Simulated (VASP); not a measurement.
# WS2 (P6_3/mmc) in VASP: further runs, part 2 of 2

VASP 6.6.1.

## 4. Single point, revPBE, collinear spin (18.70 Å³/atom)

This run uses another cell than the first one, of 18.70 Å³/atom.

Input file INCAR:

```
SYSTEM = WS2
PREC = Accurate
ENCUT = 500
EDIFF = 1E-6
ISMEAR = 0
SIGMA = 0.05
LREAL = .False.
LASPH = .True.
NELM = 200
ALGO = Normal
ISIF = 2
LWAVE = .False.
LCHARG = .False.
ISPIN = 2
MAGMOM = 0.05 -0.05 0 0 0 0
LORBIT = 11
LMAXMIX = 4
GGA = RE
NBANDS = 39
GGA_COMPAT = .False.
```

Input file KPOINTS:

```
Automatic mesh
0
Gamma
  8 8 2
  0 0 0
```

Input file POSCAR:

```
WS2
1.0
    3.1791515407      0.0000000001      0.0000000000
   -1.5895757704      2.7532259967      0.0000000000
    0.0000000000      0.0000000000     12.8206067062
W S
2 4
Direct
    0.3333333333      0.6666666667      0.2500000000
    0.6666666667      0.3333333333      0.7500000000
    0.3333333333      0.6666666667      0.6272402290
    0.6666666667      0.3333333333      0.1272402972
    0.3333333333      0.6666666667      0.8727597710
    0.6666666667      0.3333333333      0.3727597028
```

Potentials or basis: VASP PAW PBE potentials, release 64 (W_sv, S).

Run with:

```console
$ cat potpaw_PBE.64/W_sv/POTCAR potpaw_PBE.64/S/POTCAR > POTCAR
$ mpirun -np 1 vasp_std > vasp.out
```

OUTCAR:

```text
SYSTEM = WS2
   PREC = Accurate
   ENCUT = 500
   EDIFF = 1E-6
   ISMEAR = 0
   LREAL = .False.
   LASPH = .True.
   NELM = 200
   ISIF = 2
   ISPIN = 2
   LORBIT = 11
   GGA = RE

 ion  position               nearest neighbor table
   1  0.333  0.667  0.250-   4 2.42   6 2.42   4 2.42   6 2.42   4 2.42   6 2.42
   2  0.667  0.333  0.750-   3 2.42   5 2.42   3 2.42   5 2.42   3 2.42   5 2.42
   3  0.333  0.667  0.627-   2 2.42   2 2.42   2 2.42
   4  0.667  0.333  0.127-   1 2.42   1 2.42   1 2.42
   5  0.333  0.667  0.873-   2 2.42   2 2.42   2 2.42
   6  0.667  0.333  0.373-   1 2.42   1 2.42   1 2.42

  LATTYP: Found a hexagonal cell.
 ALAT       =     3.1791515407
 C/A-ratio  =     4.0327133017

  Lattice vectors:

 A1 = (   3.1791515407,   0.0000000001,   0.0000000000)
 A2 = (  -1.5895757704,   2.7532259967,   0.0000000000)
 A3 = (   0.0000000000,   0.0000000000,  12.8206067062)

Analysis of symmetry for initial positions (statically):
=====================================================================
 Subroutine PRICEL returns:
 Original cell was already a primitive cell.

[... 1851 lines left out ...]
  Total        1.9024811      1.9024811      1.9801009      0.0000000      0.0000000      0.0000000
  in kB       27.1624702     27.1624702     28.2706780      0.0000000      0.0000000      0.0000000
  external PRESSURE =      27.5318728 kB  Pullay stress =       0.0000000 kB

 VOLUME and BASIS-vectors are now :
 -----------------------------------------------------------------------------
  energy-cutoff  :      500.00
  volume of cell :      112.22
      direct lattice vectors                 reciprocal lattice vectors
     3.179151541  0.000000000  0.000000000     0.314549334  0.181605143  0.000000000
    -1.589575770  2.753225997  0.000000000    -0.000000000  0.363210285  0.000000000
     0.000000000  0.000000000 12.820606706     0.000000000  0.000000000  0.077999429

 POSITION                                       TOTAL-FORCE (eV/Angst)
 -----------------------------------------------------------------------------------
     -0.00000      1.83548      3.20515        -0.000000      0.000000      0.000000
      1.58958      0.91774      9.61546         0.000000     -0.000000      0.000000
     -0.00000      1.83548      8.04160        -0.000000      0.000000     -0.001044
      1.58958      0.91774      1.63130         0.000000      0.000000     -0.001044
     -0.00000      1.83548     11.18931        -0.000000     -0.000000      0.001044
      1.58958      0.91774      4.77901         0.000000      0.000000      0.001044
 -----------------------------------------------------------------------------------
    total drift:                               -0.000000      0.000000     -0.000000

  FREE ENERGIE OF THE ION-ELECTRON SYSTEM (eV)
  ---------------------------------------------------
  free  energy   TOTEN  =       -45.1652560103 eV

  energy  without entropy=      -45.1652560103  energy(sigma->0) =      -45.16525601

 total charge

# of ion       s       p       d       tot
------------------------------------------
    1        2.317   6.322   3.355  11.995
    2        2.317   6.322   3.355  11.995
    3        1.362   2.369   0.000   3.730
    4        1.362   2.369   0.000   3.730
    5        1.362   2.369   0.000   3.730
    6        1.362   2.369   0.000   3.730
--------------------------------------------------
tot         10.080  22.120   6.711  38.910

 magnetization (x)

# of ion       s       p       d       tot
------------------------------------------
    1       -0.000  -0.000  -0.000  -0.000
    2        0.000   0.000   0.000   0.000
    3        0.000  -0.000   0.000  -0.000
    4       -0.000   0.000   0.000   0.000
    5        0.000  -0.000   0.000  -0.000
    6       -0.000   0.000   0.000   0.000
--------------------------------------------------
tot          0.000   0.000   0.000   0.000
```

OSZICAR:

```text
N       E                     dE             d eps       ncg     rms          rms(c)
DAV:   1     0.502551037985E+03    0.50255E+03   -0.27375E+04  3408   0.128E+03
DAV:   2    -0.168153355319E+02   -0.51937E+03   -0.49682E+03  3585   0.368E+02
DAV:   3    -0.472281718080E+02   -0.30413E+02   -0.29869E+02  3874   0.883E+01
DAV:   4    -0.478605245567E+02   -0.63235E+00   -0.63132E+00  3779   0.137E+01
DAV:   5    -0.478734972338E+02   -0.12973E-01   -0.12971E-01  3814   0.206E+00    0.373E+01
DAV:   6    -0.455172489268E+02    0.23562E+01   -0.71617E+00  3560   0.176E+01    0.161E+01
DAV:   7    -0.453006065229E+02    0.21664E+00   -0.19883E+00  3334   0.766E+00    0.697E+00
DAV:   8    -0.451628176376E+02    0.13779E+00   -0.36790E-01  3558   0.411E+00    0.202E+00
DAV:   9    -0.451671946429E+02   -0.43770E-02   -0.46627E-02  3772   0.102E+00    0.120E+00
DAV:  10    -0.451653031658E+02    0.18915E-02   -0.17180E-02  3626   0.769E-01    0.211E-01
DAV:  11    -0.451651911312E+02    0.11203E-03   -0.15819E-03  3547   0.189E-01    0.100E-01
DAV:  12    -0.451651404552E+02    0.50676E-04   -0.43005E-04  3750   0.928E-02    0.728E-02
DAV:  13    -0.451652210951E+02   -0.80640E-04   -0.98103E-05  3470   0.500E-02    0.221E-02
DAV:  14    -0.451652510095E+02   -0.29914E-04   -0.38194E-05  3671   0.284E-02    0.906E-03
DAV:  15    -0.451652542421E+02   -0.32327E-05   -0.41683E-06  3517   0.870E-03    0.277E-03
DAV:  16    -0.451652558053E+02   -0.15632E-05   -0.25575E-06  3213   0.642E-03    0.382E-03
DAV:  17    -0.451652560103E+02   -0.20501E-06   -0.22326E-07  2618   0.222E-03
   1 F= -.45165256E+02 E0= -.45165256E+02  d E =-.134814E-11  mag=    -0.0000
```

stdout:

```text
POSCAR found type information on POSCAR W S
 POSCAR found :  2 types and       6 ions
 scaLAPACK will be used
 -----------------------------------------------------------------------------
|                                                                             |
|                                                                             |
|     You enforced a specific xc type in the INCAR file but a different       |
|     I HOPE YOU KNOW WHAT YOU ARE DOING!                                     |
|                                                                             |
 -----------------------------------------------------------------------------

 LDA part: xc-table for (Slater+PW92), standard interpolation
 POSCAR, INCAR and KPOINTS ok, starting setup
 FFT: planning ... GRIDC
 FFT: planning ... GRID_SOFT
 FFT: planning ... GRID
 WAVECAR not read
 entering main loop
```

Run time: 6.2 min. Hardware: 1 thread of Oxide Virtual Turin-like, shared host; peak memory 0.3 GiB.

Results:

| Quantity | Value |
| --- | --- |
| Free energy | -45.1653 eV |
| Pressure | 2.8 GPa |
| Band gap on the k mesh | 1.36 eV (least direct gap 2.22 eV) |
| Net moment | 0.00 μB per cell |
| Valence electrons inside the program's atomic spheres | W 11.99; S 3.73 |

Caveat: the PAW data sets were made with another functional, which shifts forces and pressure a little; spin-orbit coupling is left out, which moves the levels of the heavy elements; this functional lacks dispersion, which binds layers or chains, so the pressure and a relaxed spacing across them are unreliable. A k mesh can miss the band edges.

## 5. Overview

| level | cell | gap on the mesh (eV) | pressure (GPa) | moment (μB) |
| --- | --- | --- | --- | --- |
| PBE+D3(BJ) | a = 3.169, b = 3.169, c = 12.584 Å, angles 90.0, 90.0, 120.0°, 6 atoms, atomic positions A | 1.24 | -1.7 | 0.00 |
| PBE | a = 3.169, b = 3.169, c = 12.584 Å, angles 90.0, 90.0, 120.0°, 6 atoms, atomic positions A | 1.24 | 2.1 | 0.00 |
| revPBE | a = 3.179, b = 3.179, c = 12.821 Å, angles 90.0, 90.0, 120.0°, 6 atoms, atomic positions B | 1.36 | 2.8 | 0.00 |

Alike in all rows: task single point; potentials or basis VASP PAW PBE potentials, release 64 (W_sv, S); spin collinear; k mesh 8 × 8 × 2; cutoff (eV) 500; smearing gaussian 0.05 eV.

Caveats: spin-orbit coupling is left out, which moves the levels of the heavy elements; this functional lacks dispersion, which binds layers or chains, so the pressure and a relaxed spacing across them are unreliable (at least some runs); the PAW data sets were made with another functional, which shifts forces and pressure a little (at least some runs).

Absolute energies hang on the potentials; compare differences alone.
